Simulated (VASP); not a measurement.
# C (Fmmm) in VASP: further runs

The runs below take C through single point, relaxation of cell and atoms, with LDA.

Program: VASP 6.6.1. These are calculated values, not measurements. Logs are shortened: lines on timing, memory, paths and dates and some standing lists are left out, and cuts for length are marked.

**1. The cell of the first run**

It takes space group Fmmm (No. 69, orthorhombic). Conventional cell: a = 2.421 Å, b = 4.191 Å, c = 6.696 Å, α = 90.00°, β = 90.00°, γ = 90.00°. C (site symmetry m2m) has 3 C at 1.40 Å within 1.9 Å.

**2. Single point, LDA (biaxial strain in the a-b plane: -1.0 %, then relaxed in part)**

INCAR

```
SYSTEM = C
PREC     = Accurate       ! precision mode
ENCUT    = 520            ! plane-wave cutoff, eV
EDIFF    = 1E-6           ! SCF threshold, eV
ISMEAR   = 0              ! smearing method
SIGMA    = 0.1            ! smearing width, eV
LREAL    = .False.        ! projectors in reciprocal space
LASPH    = .True.         ! aspherical terms in the spheres
NELM     = 80             ! most SCF steps
ALGO     = Normal         ! electronic algorithm
ISIF     = 2              ! what is computed and relaxed
LWAVE    = .False.        ! write WAVECAR
LCHARG   = .True.         ! write CHGCAR
LELF     = .True.         ! ELF
LVHAR    = .True.       
NBANDS   = 26             ! bands
```

KPOINTS

```
regular mesh
0
Gamma
  14 8 6
  0 0 0
```

POSCAR

```
C
1.0
    2.4210942156      0.0000000000      0.0000000000
    0.0000000000      4.1911382240      0.0000000000
    0.0000000000      0.0000000000      6.6961416439
C
8
Direct
    0.5000000000      0.6666798439      0.5000000000
    0.0000000000      0.8333201561      0.5000000000
    0.5000000000      0.1666798439      0.0000000000
    0.0000000000      0.3333201561      0.0000000000
    0.0000000000      0.6666798439      0.0000000000
    0.5000000000      0.8333201561      0.0000000000
    0.0000000000      0.1666798439      0.5000000000
    0.5000000000      0.3333201561      0.5000000000
```

Potentials or basis: VASP PAW LDA potentials, release 64 (C).

Command:

```console
$ cat potpaw_LDA.64/C/POTCAR > POTCAR
$ mpirun -np 1 vasp_std > vasp.out
```

OUTCAR:

```text
SYSTEM = C
   PREC = Accurate
   ENCUT = 520
   EDIFF = 1E-6
   ISMEAR = 0
   LREAL = .False.
   LASPH = .True.
   NELM = 80
   ISIF = 2

 ion  position               nearest neighbor table
   1  0.500  0.667  0.500-   8 1.40   2 1.40   2 1.40
   2  0.000  0.833  0.500-   7 1.40   1 1.40   1 1.40
   3  0.500  0.167  0.000-   6 1.40   4 1.40   4 1.40
   4  0.000  0.333  0.000-   5 1.40   3 1.40   3 1.40
   5  0.000  0.667  0.000-   4 1.40   6 1.40   6 1.40
   6  0.500  0.833  0.000-   3 1.40   5 1.40   5 1.40
   7  0.000  0.167  0.500-   2 1.40   8 1.40   8 1.40
   8  0.500  0.333  0.500-   1 1.40   7 1.40   7 1.40

  LATTYP: Found a simple orthorhombic cell.
 ALAT       =     2.4210942156
 B/A-ratio  =     1.7310925767
 C/A-ratio  =     2.7657501310

  Lattice vectors:

 A1 = (   2.4210942156,   0.0000000000,   0.0000000000)
 A2 = (   0.0000000000,   4.1911382240,   0.0000000000)
 A3 = (   0.0000000000,   0.0000000000,   6.6961416439)

Analysis of symmetry for initial positions (statically):
=====================================================================
 Subroutine PRICEL returns following result:

  LATTYP: Found a face centered orthorhombic cell.
 ALAT       =     2.4210942156
 B/A-ratio  =     1.7310925767
 C/A-ratio  =     2.7657501310

  Lattice vectors:

 A1 = (   0.0000000000,  -2.0955691120,  -3.3480708219)
 A2 = (   1.2105471078,   0.0000000000,  -3.3480708220)
 A3 = (   1.2105471078,  -2.0955691120,   0.0000000000)

   4 primitive cells build up your supercell.

 Routine SETGRP: Setting up the symmetry group for a
 simple orthorhombic supercell.

 Subroutine GETGRP returns: Found  8 space group operations
 (whereof  8 operations were pure point group operations)
 out of a pool of  8 trial point group operations.

The static configuration has the point symmetry D_2h.

Analysis of symmetry for dynamics (positions and initial velocities):
=====================================================================
 Subroutine PRICEL returns following result:

  LATTYP: Found a face centered orthorhombic cell.
 ALAT       =     2.4210942156
 B/A-ratio  =     1.7310925767
 C/A-ratio  =     2.7657501310

  Lattice vectors:

 A1 = (   0.0000000000,  -2.0955691120,  -3.3480708219)
 A2 = (   1.2105471078,   0.0000000000,  -3.3480708220)
 A3 = (   1.2105471078,  -2.0955691120,   0.0000000000)

   4 primitive cells build up your supercell.

 Routine SETGRP: Setting up the symmetry group for a
 simple orthorhombic supercell.

 Subroutine GETGRP returns: Found  8 space group operations
 (whereof  8 operations were pure point group operations)
 out of a pool of  8 trial point group operations.

The dynamic configuration has the point symmetry D_2h.

 Subroutine INISYM returns: Found  8 space group operations
 (whereof  8 operations are pure point group operations),
 and found     4 'primitive' translations

----------------------------------------------------------------------------------------

                                     Primitive cell

  volume of cell :      16.9867

  direct lattice vectors                    reciprocal lattice vectors
     0.000000000 -2.095569112 -3.348070822    -0.413036384 -0.238598669 -0.149339732
     1.210547108  0.000000000 -3.348070822     0.413036384  0.238598669 -0.149339732
     1.210547108 -2.095569112  0.000000000     0.413036384 -0.238598669  0.149339732

  length of vectors
     3.949808620  3.560196979  2.420089710     0.499830706  0.499830706  0.499830706

  position of ions in fractional coordinates (direct lattice)
     0.333320156  0.666679844  0.333320156
     0.666679844  0.333320156  0.666679844

  ion indices of the primitive-cell ions
   primitive index   ion index
                 1           1
                 2           8

----------------------------------------------------------------------------------------

 KPOINTS: regular mesh

Automatic generation of k-mesh.
 Grid dimensions read from file:
 generate k-points for:   14    8    6

 Generating k-lattice:

  Cartesian coordinates                     Fractional coordinates (reciprocal lattice)
     0.029502599  0.000000000  0.000000000     0.071428571  0.000000000  0.000000000
     0.000000000  0.029824834  0.000000000     0.000000000  0.125000000  0.000000000
     0.000000000  0.000000000  0.024889955     0.000000000  0.000000000  0.166666667

  Length of vectors
     0.029502599  0.029824834  0.024889955

  Shift w.r.t. Gamma in fractional coordinates (k-lattice)
     0.000000000  0.000000000  0.000000000

 Subroutine IBZKPT returns following result:
 ===========================================

 Found    160 irreducible k-points:

 Following reciprocal coordinates:
            Coordinates               Weight
  0.000000  0.000000  0.000000      1.000000
  0.071429  0.000000  0.000000      2.000000
  0.142857  0.000000  0.000000      2.000000
  0.214286  0.000000  0.000000      2.000000
  0.285714  0.000000  0.000000      2.000000
  0.357143  0.000000  0.000000      2.000000
[... 16 lines left out ...]
  0.428571  0.250000  0.000000      4.000000
  0.500000  0.250000  0.000000      2.000000
 [... further k-points ...]
   k-points           NKPTS =    160   k-points in BZ     NKDIM =    160   number of bands    NBANDS=     26
   number of dos      NEDOS =    301   number of ions     NIONS =      8
   total plane-waves  NPLWV =  28800
   dimension x,y,z NGX =    18 NGY =   32 NGZ =   50
   dimension x,y,z NGXF=    36 NGYF=   64 NGZF=  100
   ions per type =               8
   NGX,Y,Z   is equivalent  to a cutoff of  12.36, 12.69, 12.41 a.u.
   NGXF,Y,Z  is equivalent  to a cutoff of  24.72, 25.39, 24.83 a.u.
 SYSTEM =  C
   PREC   = accura    normal or accurate (medium, high low for compatibility)
   ISTART =      0    job   : 0-new  1-cont  2-samecut
   ICHARG =      2    charge: 1-file 2-atom 10-const
   ISPIN  =      1    spin polarized calculation?
   LNONCOLLINEAR =      F non collinear calculations
   LSORBIT =      F    spin-orbit coupling
   LASPH  =      T    aspherical Exc in radial PAW
   ENCUT  =  520.0 eV  38.22 Ry    6.18 a.u.   4.50  7.79 12.45*2*pi/ulx,y,z
   NELM   =     80;   NELMIN=  2; NELMDL= -5     # of ELM steps
   EDIFF  = 0.1E-05   stopping-criterion for ELM
   LREAL  =      F    real-space projection
   EDIFFG = 0.1E-04   stopping-criterion for IOM
   NSW    =      0    number of steps for IOM
   IBRION =     -1    ionic relax: 0-MD 1-quasi-New 2-CG
   NFREE  =      0    steps in history (QN), initial steepest desc. (CG)
   ISIF   =      2    stress and relaxation
   ISYM   =      2    0-nonsym 1-usesym 2-fastsym
   POTIM  = 0.5000    time-step for ionic-motion
   TEBEG  =    0.0;   TEEND  =   0.0 temperature during run
   PSTRESS=    0.0 pullay stress
   NELECT =      32.0000    total number of electrons
   NUPDOWN=      -1.0000    fix difference up-down
   EMIN   =  10.00;   EMAX   =-10.00  energy-range for DOS
   EFERMI =   0.00;   METHOD = LEGACY
   ISMEAR =     0;   SIGMA  =   0.10  broadening in eV -4-tet -1-fermi 0-gaus
   EFERMI_NEDOS =   21; number of points for ismear=-14 and -15
   IALGO  =     38    algorithm
   IMIX   =      4    mixing-type and parameters
     AMIX     =   0.40;   BMIX     =  1.00
     AMIX_MAG =   1.60;   BMIX_MAG =  1.00
  volume/ion in A,a.u.               =       8.49        57.32
  Fermi-wavevector in a.u.,A,eV,Ry     =   1.273705  2.406953 22.073050  1.622323
  Thomas-Fermi vector in A             =   2.406513
   LORBIT       =      0    0 simple, 1 ext, 2 COOP (PROOUT), +10 PAW based schemes
   GGA     = CA    functional components
   LHFCALC =     F    Hartree Fock is set to
   AEXX    =    0.0000 exact exchange contribution
   IVDW    =     0    specifies the selected vdW correction
   LEPSILON=     F    determine dielectric tensor
   LRPA    =     F    only Hartree local field effects (RPA)
 non-spin polarized calculation
 Gauss-broadening in eV      SIGMA  =   0.10
  energy-cutoff  :      520.00
  volume of cell :       67.95
 maximum number of plane-waves:      1858
   NGX =  9   NGY = 15   NGZ = 25

 number of electron      32.0000008 magnetization

 Free energy of the ion-electron system (eV)
  ---------------------------------------------------
  ext. energy  EPLUGINS =         0.00000000
  ---------------------------------------------------
  free energy    TOTEN  =       -80.80874068 eV

  energy without entropy =      -80.80775159  energy(sigma->0) =      -80.80824614

 E-fermi :   4.8656     XC(G=0): -10.8776

 val. band max:        4.8519781937   @ k =   0.3571   0.0000   0.0000
 cond. band min:       4.9032422346   @ k =   0.2857   0.0000   0.1667
 fundamental gap:      0.0512640409
 Fermi energy:         4.8656024523

 k-point     1 :       0.0000    0.0000    0.0000
  band No.  band energies     occupation
      1     -14.9627      2.00000
      2     -14.6443      2.00000
      3      -9.3842      2.00000
      4      -9.1500      2.00000
      5      -8.6546      2.00000
      6      -8.4754      2.00000
[... 18 lines left out ...]
     25      13.6264      0.00000
     26      14.8994      0.00000

 k-point     2 :       0.0714    0.0000    0.0000
  band No.  band energies     occupation
      1     -14.8690      2.00000
      2     -14.5525      2.00000
      3      -9.3061      2.00000
      4      -9.0739      2.00000
      5      -8.5702      2.00000
      6      -8.3930      2.00000
[... 18 lines left out ...]
     25      14.0049      0.00000
     26      14.9903      0.00000

 k-point     3 :       0.1429    0.0000    0.0000
  band No.  band energies     occupation
      1     -14.5884      2.00000
      2     -14.2774      2.00000
      3      -9.0723      2.00000
      4      -8.8457      2.00000
      5      -8.3219      2.00000
      6      -8.1511      2.00000
[... 572 lines left out ...]
 k-point    23 :       0.4286    0.2500    0.0000
  band No.  band energies     occupation
      1     -11.2885      2.00000
      2     -11.0430      2.00000
      3      -8.9913      2.00000
      4      -8.8953      2.00000
      5      -8.1373      2.00000
      6      -8.0432      2.00000
[... 18 lines left out ...]
     25      15.5146      0.00000
     26      16.1189      0.00000

 k-point    24 :       0.5000    0.2500    0.0000
  band No.  band energies     occupation
      1     -10.1535      2.00000
      2     -10.1535      2.00000
      3      -9.9342      2.00000
      4      -9.9342      2.00000
      5      -7.2648      2.00000
      6      -7.2648      2.00000
[... 18 lines left out ...]
     25      14.7829      0.00000
     26      14.7829      0.00000

 [... further k-points ...]
[... 5 lines left out ...]
  --------------------------------------------------------------------------------------
  -------------------------------------------------------------------------------------
  Total        6.3821538      6.2916698     -0.0564724      0.0000000      0.0000000      0.0000000
  in kB      150.4906573    148.3570543     -1.3316136      0.0000000      0.0000000      0.0000000
  external PRESSURE =      99.1720327 kB  Pullay stress =       0.0000000 kB

 VOLUME and BASIS-vectors are now :
 -----------------------------------------------------------------------------
  energy-cutoff  :      520.00
  volume of cell :       67.95
      direct lattice vectors                 reciprocal lattice vectors
     2.421094216  0.000000000  0.000000000     0.413036384  0.000000000  0.000000000
     0.000000000  4.191138224  0.000000000     0.000000000  0.238598669  0.000000000
     0.000000000  0.000000000  6.696141644     0.000000000  0.000000000  0.149339732

 POSITION                                       TOTAL-FORCE (eV/Angst)
 -----------------------------------------------------------------------------------
      1.21055      2.79415      3.34807         0.000000     -0.003689     -0.000000
      0.00000      3.49256      3.34807        -0.000000      0.003689      0.000000
      1.21055      0.69858      0.00000        -0.000000     -0.003689      0.000000
      0.00000      1.39699      0.00000         0.000000      0.003689      0.000000
      0.00000      2.79415      0.00000         0.000000     -0.003689     -0.000000
      1.21055      3.49256      0.00000         0.000000      0.003689      0.000000
      0.00000      0.69858      3.34807        -0.000000     -0.003689     -0.000000
      1.21055      1.39699      3.34807        -0.000000      0.003689     -0.000000
 -----------------------------------------------------------------------------------
    total drift:                                0.000000      0.000000      0.000000

  FREE ENERGIE OF THE ION-ELECTRON SYSTEM (eV)
  ---------------------------------------------------
  free  energy   TOTEN  =       -80.8087406807 eV

  energy  without entropy=      -80.8077515902  energy(sigma->0) =      -80.80824614
```

It took 95 s on 1 thread of Intel Xeon 6975P-C (Granite Rapids), shared host; peak memory 0.28 GiB.

What came out:

| Item | Value |
| --- | --- |
| Free energy | -80.8087 eV |
| Pressure | 9.9 GPa |
| Largest force | 0.004 eV/Å |
| Band gap on the k mesh | zero (bands 16 and 17 overlap by 0.20 eV) |

Forces on the atoms (eV/Å):
```
C    0.000 -0.004  0.000
C    0.000  0.004  0.000
C    0.000 -0.004  0.000
C    0.000  0.004  0.000
C    0.000 -0.004  0.000
C    0.000  0.004  0.000
C    0.000 -0.004  0.000
C    0.000  0.004  0.000
```

Caveat: the cell differs from its parent crystal (biaxial strain in the a-b plane: -1.0 %, then relaxed in part); the stress differs along the axes, from -0 to 15 GPa.

**3. Single point, LDA (biaxial strain in the a-b plane: -2.0 %)**

INCAR

```
SYSTEM = C
  ALGO = Normal
  EDIFF = 1E-7
  ENCUT = 520
  ISIF = 2
  ISMEAR = 0
  LASPH = .True.
  LCHARG = .False.
  LREAL = .False.
  LWAVE = .False.
  NBANDS = 26
  NELM = 60
  PREC = Accurate
  SIGMA = 0.1
```

KPOINTS

```
k-points
0
Gamma
  14 8 6
  0 0 0
```

Changes to POSCAR since step 2:

```diff
@@ -2,5 +2,5 @@
 1.0
-    2.4210942156      0.0000000000      0.0000000000
-    0.0000000000      4.1911382240      0.0000000000
-    0.0000000000      0.0000000000      6.6961416439
+    2.3966387185      0.0000000000      0.0000000000
+    0.0000000000      4.1488034945      0.0000000000
+    0.0000000000      0.0000000000      6.8161452931
 C
```

Potentials or basis: VASP PAW LDA potentials, release 64 (C).

Command:

```console
$ cat potpaw_LDA.64/C/POTCAR > POTCAR
$ mpirun -np 1 vasp_std > vasp.out
```

Wall time 1.7 min (1 thread of Intel Xeon 6975P-C (Granite Rapids), shared host); peak memory 0.28 GiB.

Results (log left out):

- Free energy: -80.6148 eV
- Pressure: 19.4 GPa
- Largest force: 0.003 eV/Å
- Band gap on the k mesh: zero (bands 16 and 17 overlap by 0.13 eV)

Forces in eV/Å, atoms in the order of the input:
```
C    0.000 -0.003  0.000
C    0.000  0.003  0.000
C    0.000 -0.003  0.000
C    0.000  0.003  0.000
C    0.000 -0.003  0.000
C    0.000  0.003  0.000
C    0.000 -0.003  0.000
C    0.000  0.003  0.000
```

Stress tensor (GPa, compression positive):
```
29.51  0.00  0.00
 0.00 29.40  0.00
 0.00  0.00 -0.63
```

Levels at points of the mesh, in eV from the Fermi level:
```tsv
k point	band 13	band 14	band 15	band 16	band 17	band 18	band 19	band 20
(0.00, 0.00, 0.00)	-2.89	-2.88	-2.88	-1.75	1.00	2.55	3.48	8.23
(0.50, 0.00, 0.00)	-3.53	-3.53	-2.20	-2.20	2.59	2.59	3.67	3.67
(0.00, 0.50, 0.00)	-5.09	-5.09	-5.05	-5.05	5.40	5.40	7.54	7.54
(0.50, 0.50, 0.00)	-2.54	-2.54	-2.54	-2.54	1.91	1.91	1.91	1.91
(0.00, 0.00, 0.50)	-2.88	-2.88	-2.45	-2.45	1.70	1.70	6.01	6.01
(0.50, 0.00, 0.50)	-2.91	-2.91	-2.91	-2.91	3.10	3.10	3.10	3.10
(0.00, 0.50, 0.50)	-5.07	-5.07	-5.07	-5.07	7.53	7.53	7.53	7.53
(0.50, 0.50, 0.50)	-2.46	-2.46	-2.46	-2.46	1.69	1.69	1.69	1.69
```

Caveat: the cell differs from its parent crystal (biaxial strain in the a-b plane: -2.0 %); the stress differs along the axes, from -1 to 30 GPa.

[end of part 1 of 3]

The gap in the log of VASP goes by the Fermi energy; the results here count the filled bands.